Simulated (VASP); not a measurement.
A run of VASP 6.6.1 is set up as follows.

File INCAR:

```
  PREC = Accurate
  ENCUT = 520
  EDIFF = 1E-6
  ISMEAR = -1
  SIGMA = 0.01
  LREAL = F
  LASPH = T
  NELM = 120
  ALGO = Normal
  ISIF = 2
  LWAVE = F
  LCHARG = T
  GGA = PE
  LELF = T
  LVHAR = T
  NELECT = 162.0
  NBANDS = 98
  GGA_COMPAT = F
```

KPOINTS

```
regular mesh
0
Gamma
  1 1 1
```

File POSCAR:

```
Hf7AlO15
1.0
    0.0000000000      5.0697034800      5.1017273300
    5.2943205200      0.0000000000      5.1017273300
    5.2943205200      5.0697034800      0.0000000000
Hf Al O
7 1 15
Direct
    0.2439704917      0.0001119319      0.0251147548
    0.2812844709      0.4743179976      0.9864642039
    0.7875475728      0.9666982398      0.4962067306
    0.1886125952      0.0452012628      0.5107930445
    0.7194846684      0.5241573826     -0.0009264799
    0.2903270112      0.4732075051      0.4731878560
    0.7550392182      0.9835058701      0.9897127897
    0.7523011163      0.4856319155      0.4988926378
    0.0546840716      0.3522146021     -0.0137479996
    0.7231492270      0.6542407195      0.2156907507
    0.4376859262      0.4884336877      0.6472954037
    0.9151306208      0.9649279190      0.1697577153
    0.1016850011      0.3896310419      0.3578658479
    0.6149397310      0.8842531061      0.8536216106
    0.3469979251      0.6435389140      0.1229332156
    0.8446482754      0.1586672024      0.6120811459
    0.1233655627      0.8308675945      0.4382991827
    0.6264372963      0.3225108867      0.9535611929
    0.3815634176      0.0748749804      0.1678577433
    0.7682585567      0.6467648836      0.6213578358
    0.2607073254      0.1379965462      0.6912744230
    0.0971693773      0.8018188206      0.8405054683
    0.5993273637      0.2864070288      0.3460005798
```

Potentials or basis: VASP PAW PBE potentials, release 64 (Hf_pv, Al, O).

Launch:

```bash
$ cat potpaw_PBE.64/Hf_pv/POTCAR potpaw_PBE.64/Al/POTCAR potpaw_PBE.64/O/POTCAR > POTCAR
$ mpirun -np 1 vasp_gam > vasp.out
```

(1) What does it give for the largest force?

Answers

(1) 0.168 eV/Å.

Caveat: the k points lie up to 1.06 Å⁻¹ apart, too coarse for converged energies, forces and pressures; the cell carries a net charge on a neutralising background, which shifts energy and pressure.

Run time: the PBE single point behind this (23 atoms in its input) took 74 s (wall time) on one MPI rank of Intel Xeon 8481C. The host was shared with other jobs, which can slow a run.
